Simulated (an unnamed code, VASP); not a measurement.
GdN: VASP beside the unnamed code

Contents of INCAR:

```
  PREC = Accurate
  ENCUT = 520
  EDIFF = 1E-6
  ISMEAR = 0
  SIGMA = 0.05
  LREAL = False
  LASPH = True
  NELM = 150
  ALGO = Normal
  ISIF = 2
  LWAVE = False
  LCHARG = False
  ISPIN = 2
  MAGMOM = 7.56 0
  LORBIT = 11
  LMAXMIX = 6
  GGA = PE
  NBANDS = 22
```

File KPOINTS:

```
regular mesh
0
Gamma
  12 12 12
```

POSCAR

```
GdN
1.0
    0.0000000000      2.5250823342      2.5250823342
    2.5250823342      0.0000000000      2.5250823342
    2.5250823342      2.5250823342      0.0000000000
Gd N
1 1
Direct
    0.0000000000      0.0000000000      0.0000000000
    0.5000000000      0.5000000000      0.5000000000
```

Input for the unnamed code:

```yaml
crystal:
  lattice:
    - [0.0, 2.5250823342, 2.5250823342]
    - [2.5250823342, 0.0, 2.5250823342]
    - [2.5250823342, 2.5250823342, 0.0]
  atoms:
    - { symbol: Gd, position: [0.0, 0.0, 0.0], spin: 7.56 }
    - { symbol: "N", position: [0.5, 0.5, 0.5] }
basis:
  ecutwfc: 420
  ecutrho_ratio: 4
kpoints:
  mp_grid: { grid: [12, 12, 12] }
hamiltonian:
  xc: pbe
scf:
  occupations: { method: gaussian, width: 0.05 }
output:
  forces: true
  stress: true
  eigenvalues: true
  populations: true
magnetization:
  spin_polarized: true
```

Alike in both runs: task single point; functional PBE; k mesh 12 × 12 × 12; occupations gaussian, width 0.05 eV; collinear spin.

|  | VASP | unnamed code |
| --- | --- | --- |
| version | VASP 6.6.1 | unnamed code |
| potentials or method | VASP PAW PBE potentials, release 64 (Gd, N) | scalar-relativistic, plane waves, PAW |
| plane-wave cutoff (eV) | 520 | 420 |
| valence electrons in the cell | 23 | 23 |

|  | VASP | unnamed code | unnamed code less VASP |
| --- | --- | --- | --- |
| gap on the k mesh at the Fermi level (eV) | none | none | - |
| pressure (GPa) | -5.3 | -5.4 | -0.03 |
| net moment per atom (μB) | 3.50 | 3.50 | 0.000 |
| size of the moment on the site where the two differ most (μB) | 6.80 | 6.88 | +0.072 |

Site moments also hang on the region over which each program counts them. A gap of «none» marks a metal or a gap that the smearing closes. The functional is the same, so the differences come from potentials, cutoffs and numerics.

Spin-orbit coupling is off throughout.

How long it took:

|  | VASP | unnamed code |
| --- | --- | --- |
| wall time | not given | 6.8 s |
| run on | 1 core | 1 thread |
| processor | Intel Xeon 6975P-C (Granite Rapids) | Intel Xeon Platinum 8488C (Sapphire Rapids) |
| launch command | `mpirun -np 1 vasp_std > vasp.out` | `dft run input.yaml --threads 1 --pin off --max-ram 2560MiB --backend cpu --events-out ev --progress --plain --runs-dir out` |

Each run was timed once on a host shared with other jobs, which can slow it. A run may also have computed things that aren't shown. The unnamed code was a development build.
